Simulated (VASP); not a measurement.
Set up this calculation in VASP 6.6.1, as the native input.

```yaml
Task: single point
Functional: PBEsol
Potentials_or_basis: VASP PAW PBE potentials, release 64 (Zn, Al, O)
Cutoff: 520 eV
k_mesh: 2 × 2 × 2, shifted
Occupations: gaussian, width 0.01 eV
Spin: no spin polarisation
Dipole_correction: no
Further_INCAR_settings: ALGO = Normal; EDIFF = 1e-06; NBANDS = 45
```

The structure of Al4ZnO7 (a cell with a defect) lies in POSCAR:

```
Al4ZnO7
1.0
    0.0000000000      4.0454030000      4.0454030000
    4.0454030000      0.0000000000      4.0454030000
    4.0454030000      4.0454030000      0.0000000000
Zn Al O
1 4 7
Direct
    0.8704660000      0.8747390000      0.8788590000
    0.5045200000      0.4942100000      0.5007050000
    0.5017660000      0.5060060000      0.9997520000
    0.4980340000      0.0059550000      0.4928910000
    0.0036020000      0.4923050000      0.4962610000
    0.2589520000      0.2600930000      0.7069910000
    0.2653770000      0.7148520000      0.2611390000
    0.7167990000      0.2633460000      0.2593940000
    0.7353580000      0.7390030000      0.2942300000
    0.7361380000      0.7350420000      0.7385730000
    0.7406490000      0.2922820000      0.7341890000
    0.2952580000      0.7374170000      0.7325550000
```

The input as run:

INCAR

```
SYSTEM = Al4ZnO7
  PREC = Accurate
  ENCUT = 520
  EDIFF = 1E-6
  ISMEAR = 0
  SIGMA = 0.01
  LREAL = .FALSE.
  LASPH = .TRUE.
  NELM = 120
  ALGO = Normal
  ISIF = 2
  LWAVE = .FALSE.
  LCHARG = .FALSE.
  GGA = PS
  NBANDS = 45
  GGA_COMPAT = .FALSE.
```

KPOINTS

```
Automatic mesh
0
Gamma
  2 2 2
  0.5 0.5 0.5
```

Potentials or basis: VASP PAW PBE potentials, release 64 (Zn, Al, O).

Run with:

```sh
$ cat potpaw_PBE.64/Zn/POTCAR potpaw_PBE.64/Al/POTCAR potpaw_PBE.64/O/POTCAR > POTCAR
$ mpirun -np 1 vasp_std > vasp.out
```

It gave:

| Quantity | Value |
| --- | --- |
| Pressure | -4.7 GPa |
| Largest force | 4.967 eV/Å |
| Band gap on the k mesh | 0.70 eV |

Caveat: the k points lie up to 0.67 Å⁻¹ apart; the PAW data sets were made with another functional, which shifts forces and pressure a little.

Wall time 87 s on 1 thread of AMD EPYC 9R45 96-Core Processor (Zen 5), with other jobs on the host, peak memory 0.32 GiB.
